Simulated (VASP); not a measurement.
# MoS2 (P6_3/mmc) in VASP: single point with PBE

Aim: the single point of MoS2 with PBE.

All numbers are computed with VASP 6.6.1; they aren't measurements. Logs are shortened: lines on timing, memory, paths and dates and some standing lists are left out, and cuts for length are marked.

### 1 The cell of the first run

The structure is hexagonal, space group P6_3/mmc (No. 194). Conventional cell: a = 3.140 Å, b = 3.140 Å, c = 12.530 Å, α = 90.00°, β = 90.00°, γ = 120.00°. Mo (site symmetry -6m2) has 6 S at 2.40 Å and 6 Mo at 3.14 Å within 3.2 Å. S (site symmetry 3m) has 3 Mo at 2.40 Å and 7 S at 3.14 to 3.15 Å within 3.2 Å.

### 2 Single point, PBE, collinear spin

INCAR reads:

```
SYSTEM = MoS2
PREC = Accurate
ENCUT = 500
EDIFF = 1E-6
ISMEAR = -1
SIGMA = 0.01
LREAL = .False.
LASPH = .True.
NELM = 200
ALGO = Normal
ISIF = 2
LWAVE = .False.
LCHARG = .False.
ISPIN = 2
MAGMOM = 2 2 0 0 0 0
LORBIT = 11
LMAXMIX = 4
GGA = PE
NBANDS = 39
GGA_COMPAT = .False.
```

KPOINTS reads:

```
Automatic mesh
0
Gamma
  12 12 3
  0 0 0
```

POSCAR reads:

```
MoS2
1.0
    3.1400000000      0.0000000000      0.0000000000
   -1.5700000000      2.7193197679      0.0000000000
    0.0000000000      0.0000000000     12.5300000000
Mo S
2 4
Direct
    0.3333333333      0.6666666667      0.2500000000
    0.6666666667      0.3333333333      0.7500000000
    0.3333333333      0.6666666667      0.6244605281
    0.6666666667      0.3333333333      0.1244605281
    0.3333333333      0.6666666667      0.8755394719
    0.6666666667      0.3333333333      0.3755394719
```

Potentials or basis: VASP PAW PBE potentials, release 64 (Mo_sv, S).

The run is started by

```console
cat potpaw_PBE.64/Mo_sv/POTCAR potpaw_PBE.64/S/POTCAR > POTCAR
mpirun -np 1 vasp_std > vasp.out
```

OUTCAR:

```text
SYSTEM = MoS2
   PREC = Accurate
   ENCUT = 500
   EDIFF = 1E-6
   ISMEAR = -1
   LREAL = .False.
   LASPH = .True.
   NELM = 200
   ISIF = 2
   ISPIN = 2
   LORBIT = 11
   GGA = PE

 ion  position               nearest neighbor table
   1  0.333  0.667  0.250-   4 2.40   6 2.40   4 2.40   6 2.40   4 2.40   6 2.40
   2  0.667  0.333  0.750-   3 2.40   5 2.40   3 2.40   5 2.40   3 2.40   5 2.40
   3  0.333  0.667  0.624-   2 2.40   2 2.40   2 2.40
   4  0.667  0.333  0.124-   1 2.40   1 2.40   1 2.40
   5  0.333  0.667  0.876-   2 2.40   2 2.40   2 2.40
   6  0.667  0.333  0.376-   1 2.40   1 2.40   1 2.40

  LATTYP: Found a hexagonal cell.
 ALAT       =     3.1400000000
 C/A-ratio  =     3.9904458599

  Lattice vectors:

 A1 = (   3.1400000000,   0.0000000000,   0.0000000000)
 A2 = (  -1.5700000000,   2.7193197679,   0.0000000000)
 A3 = (   0.0000000000,   0.0000000000,  12.5300000000)

Analysis of symmetry for initial positions (statically):
=====================================================================
 Subroutine PRICEL returns:
 Original cell was already a primitive cell.

 Routine SETGRP: Setting up the symmetry group for a
 hexagonal supercell.

 Subroutine GETGRP returns: Found 24 space group operations
 (whereof 12 operations were pure point group operations)
 out of a pool of 24 trial point group operations.

The static configuration has the point symmetry D_3d.
 The point group associated with its full space group is D_6h.

Analysis of symmetry for dynamics (positions and initial velocities):
=====================================================================
 Subroutine PRICEL returns:
 Original cell was already a primitive cell.

 Routine SETGRP: Setting up the symmetry group for a
 hexagonal supercell.

 Subroutine GETGRP returns: Found 24 space group operations
 (whereof 12 operations were pure point group operations)
 out of a pool of 24 trial point group operations.

The dynamic configuration has the point symmetry D_3d.
 The point group associated with its full space group is D_6h.

Analysis of structural, dynamic, and magnetic symmetry:
=====================================================================
 Subroutine PRICEL returns:
 Original cell was already a primitive cell.

 Routine SETGRP: Setting up the symmetry group for a
 hexagonal supercell.

 Subroutine GETGRP returns: Found 24 space group operations
 (whereof 12 operations were pure point group operations)
 out of a pool of 24 trial point group operations.

The overall configuration has the point symmetry D_3d.
 The point group associated with its full space group is D_6h.

 Subroutine INISYM returns: Found 24 space group operations
 (whereof 12 operations are pure point group operations),
 and found     1 'primitive' translations

----------------------------------------------------------------------------------------

                                     Primitive cell

  volume of cell :     106.9895

  direct lattice vectors                    reciprocal lattice vectors
     3.140000000  0.000000000  0.000000000     0.318471338  0.183869512  0.000000000
    -1.570000000  2.719319768  0.000000000     0.000000000  0.367739025  0.000000000
     0.000000000  0.000000000 12.530000000     0.000000000  0.000000000  0.079808460

  length of vectors
     3.140000000  3.140000000 12.530000000     0.367739025  0.367739025  0.079808460

  position of ions in fractional coordinates (direct lattice)
     0.333333333  0.666666667  0.250000000
     0.666666667  0.333333333  0.750000000
     0.333333333  0.666666667  0.624460528
     0.666666667  0.333333333  0.124460528
     0.333333333  0.666666667  0.875539472
     0.666666667  0.333333333  0.375539472

  ion indices of the primitive-cell ions
   primitive index   ion index
                 1           1
                 2           2
                 3           3
                 4           4
                 5           5
                 6           6
[... 29 lines left out ...]
  0.000000  0.000000  0.000000      1.000000
  0.083333 -0.000000  0.000000      6.000000
  0.166667 -0.000000  0.000000      6.000000
  0.250000 -0.000000  0.000000      6.000000
  0.333333 -0.000000  0.000000      6.000000
  0.416667 -0.000000  0.000000      6.000000
[... 16 lines left out ...]
  0.250000 -0.000000  0.333333     12.000000
  0.333333 -0.000000  0.333333     12.000000
 [... further k-points ...]
   k-points           NKPTS =     38   k-points in BZ     NKDIM =     38   number of bands    NBANDS=     39
   number of dos      NEDOS =    301   number of ions     NIONS =      6
   total plane-waves  NPLWV =  55296
   dimension x,y,z NGX =    24 NGY =   24 NGZ =   96
   dimension x,y,z NGXF=    48 NGYF=   48 NGZF=  192
   ions per type =               2   4
   NGX,Y,Z   is equivalent  to a cutoff of  12.71, 12.71, 12.74 a.u.
   NGXF,Y,Z  is equivalent  to a cutoff of  25.41, 25.41, 25.47 a.u.
 SYSTEM =  MoS2
   PREC   = accura    normal or accurate (medium, high low for compatibility)
   ISTART =      0    job   : 0-new  1-cont  2-samecut
   ICHARG =      2    charge: 1-file 2-atom 10-const
   ISPIN  =      2    spin polarized calculation?
   LNONCOLLINEAR =      F non collinear calculations
   LSORBIT =      F    spin-orbit coupling
   LASPH  =      T    aspherical Exc in radial PAW
   ENCUT  =  500.0 eV  36.75 Ry    6.06 a.u.   5.72  5.72 22.85*2*pi/ulx,y,z
   NELM   =    200;   NELMIN=  2; NELMDL= -5     # of ELM steps
   EDIFF  = 0.1E-05   stopping-criterion for ELM
   LREAL  =      F    real-space projection
   EDIFFG = 0.1E-04   stopping-criterion for IOM
   NSW    =      0    number of steps for IOM
   IBRION =     -1    ionic relax: 0-MD 1-quasi-New 2-CG
   NFREE  =      0    steps in history (QN), initial steepest desc. (CG)
   ISIF   =      2    stress and relaxation
   ISYM   =      2    0-nonsym 1-usesym 2-fastsym
   POTIM  = 0.5000    time-step for ionic-motion
   TEBEG  =    0.0;   TEEND  =   0.0 temperature during run
   PSTRESS=    0.0 pullay stress
   NELECT =      52.0000    total number of electrons
   NUPDOWN=      -1.0000    fix difference up-down
   EMIN   =  10.00;   EMAX   =-10.00  energy-range for DOS
   EFERMI =   0.00;   METHOD = LEGACY
   ISMEAR =    -1;   SIGMA  =   0.01  broadening in eV -4-tet -1-fermi 0-gaus
   EFERMI_NEDOS =   21; number of points for ismear=-14 and -15
   IALGO  =     38    algorithm
   IMIX   =      4    mixing-type and parameters
     AMIX     =   0.40;   BMIX     =  1.00
     AMIX_MAG =   1.60;   BMIX_MAG =  1.00
  volume/ion in A,a.u.               =      17.83       120.33
  Fermi-wavevector in a.u.,A,eV,Ry     =   1.287149  2.432360 22.541500  1.656753
  Thomas-Fermi vector in A             =   2.419181
   LORBIT       =     11    0 simple, 1 ext, 2 COOP (PROOUT), +10 PAW based schemes
   GGA     = PE    functional components
   LHFCALC =     F    Hartree Fock is set to
   AEXX    =    0.0000 exact exchange contribution
   IVDW    =     0    specifies the selected vdW correction
   LEPSILON=     F    determine dielectric tensor
   LRPA    =     F    only Hartree local field effects (RPA)
 spin polarized calculation
  energy-cutoff  :      500.00
  volume of cell :      106.99
 maximum number of plane-waves:      2744
 NGX is ok and might be reduce to    24

 number of electron      52.0000004 magnetization       0.0004543

 Free energy of the ion-electron system (eV)
  ---------------------------------------------------
  ext. energy  EPLUGINS =         0.00000000
  ---------------------------------------------------
  free energy    TOTEN  =       -43.60270738 eV

  energy without entropy =      -43.60270738  energy(sigma->0) =      -43.60270738

 E-fermi :   7.5919     XC(G=0): -10.7983

 val. band max:        7.3732304587   @ k =   0.0000   0.0000   0.0000
 cond. band min:       8.3787027508   @ k =   0.1667   0.1667   0.0000
 fundamental gap:      1.0054722921
 Fermi energy:         7.5918804277

 spin component 1

 k-point     1 :       0.0000    0.0000    0.0000
  band No.  band energies     occupation
      1     -53.9800      1.00000
      2     -53.9800      1.00000
      3     -28.1492      1.00000
      4     -28.1492      1.00000
      5     -27.8935      1.00000
      6     -27.8935      1.00000
[... 973 lines left out ...]
     37      15.2205      0.00000
     38      15.3422      0.00000

 [... further k-points ...]

 spin component 2

 k-point     1 :       0.0000    0.0000    0.0000
  band No.  band energies     occupation
      1     -53.9800      1.00000
      2     -53.9800      1.00000
      3     -28.1493      1.00000
      4     -28.1492      1.00000
      5     -27.8936      1.00000
      6     -27.8936      1.00000
[... 973 lines left out ...]
     37      15.2206      0.00000
     38      15.3423      0.00000

 [... further k-points ...]

 [bands above 38 left out]

------------------------ aborting loop because EDIFF is reached ----------------------------------------

  FORCE on cell =-STRESS in cart. coord.  units (eV):
  Direction    XX          YY          ZZ          XY          YZ          ZX
  --------------------------------------------------------------------------------------
  -------------------------------------------------------------------------------------
  Total        2.9164875      2.9164875      1.4026613      0.0000000     -0.0000000     -0.0000000
  in kB       43.6746769     43.6746769     21.0049855      0.0000000     -0.0000000     -0.0000000
  external PRESSURE =      36.1181131 kB  Pullay stress =       0.0000000 kB

 VOLUME and BASIS-vectors are now :
 -----------------------------------------------------------------------------
  energy-cutoff  :      500.00
  volume of cell :      106.99
      direct lattice vectors                 reciprocal lattice vectors
     3.140000000  0.000000000  0.000000000     0.318471338  0.183869512  0.000000000
    -1.570000000  2.719319768  0.000000000     0.000000000  0.367739025  0.000000000
     0.000000000  0.000000000 12.530000000     0.000000000  0.000000000  0.079808460

 POSITION                                       TOTAL-FORCE (eV/Angst)
 -----------------------------------------------------------------------------------
     -0.00000      1.81288      3.13250        -0.000000      0.000000      0.000000
      1.57000      0.90644      9.39750         0.000000     -0.000000      0.000000
     -0.00000      1.81288      7.82449         0.000000     -0.000000      0.012945
      1.57000      0.90644      1.55949        -0.000000      0.000000      0.012945
     -0.00000      1.81288     10.97051         0.000000     -0.000000     -0.012945
      1.57000      0.90644      4.70551        -0.000000      0.000000     -0.012945
 -----------------------------------------------------------------------------------
    total drift:                               -0.000000      0.000000     -0.000000

  FREE ENERGIE OF THE ION-ELECTRON SYSTEM (eV)
  ---------------------------------------------------
  free  energy   TOTEN  =       -43.6027073796 eV

  energy  without entropy=      -43.6027073796  energy(sigma->0) =      -43.60270738

 total charge

# of ion       s       p       d       tot
------------------------------------------
    1        2.294   6.226   3.965  12.485
    2        2.294   6.226   3.965  12.485
    3        1.365   2.343   0.000   3.708
    4        1.365   2.343   0.000   3.708
    5        1.365   2.343   0.000   3.708
    6        1.365   2.343   0.000   3.708
--------------------------------------------------
tot         10.049  21.824   7.930  39.802

 magnetization (x)

# of ion       s       p       d       tot
------------------------------------------
    1       -0.000  -0.000  -0.000  -0.000
    2       -0.000  -0.000  -0.000  -0.000
    3       -0.000   0.000   0.000   0.000
    4       -0.000   0.000   0.000   0.000
    5       -0.000   0.000   0.000   0.000
    6       -0.000   0.000   0.000   0.000
--------------------------------------------------
tot         -0.000   0.000  -0.000  -0.000
```

Wall time 5.6 min (1 thread of AMD EPYC 7R43 (Zen 3), shared host); peak memory 0.35 GiB.

Results:

| Item | Value |
| --- | --- |
| Free energy | -43.6027 eV |
| Pressure | 3.6 GPa |
| Largest force | 0.013 eV/Å |
| Band gap on the k mesh | 1.01 eV (least direct gap 1.77 eV) |
| Net moment | 0.00 μB per cell |
| Valence electrons inside the program's atomic spheres | Mo 12.48; S 3.71 |

Forces in eV/Å, atoms in the order of the input:
```
Mo   0.000  0.000  0.000
Mo   0.000  0.000  0.000
S    0.000  0.000  0.013
S    0.000  0.000  0.013
S    0.000  0.000 -0.013
S    0.000  0.000 -0.013
```

Levels at points of the mesh, in eV from the valence-band top:
Spin up:
```
           k point  band 24  band 25  band 26  band 27  band 28  band 29
(0.00, 0.00, 0.00)    -1.27    -1.12     0.00     2.31     2.31     2.34
(0.50, 0.00, 0.00)    -1.33    -1.26    -1.18     1.85     1.89     2.22
```
Spin down:
| k point | band 24 | band 25 | band 26 | band 27 | band 28 | band 29 |
| --- | --- | --- | --- | --- | --- | --- |
| (0.00, 0.00, 0.00) | -1.27 | -1.12 | 0.00 | 2.31 | 2.31 | 2.34 |
| (0.50, 0.00, 0.00) | -1.33 | -1.26 | -1.18 | 1.85 | 1.89 | 2.22 |

Caveat: the cell stands under pressure; this functional lacks dispersion, which binds layers or chains, so the pressure and a relaxed spacing across them are unreliable. A k mesh can miss the band edges.
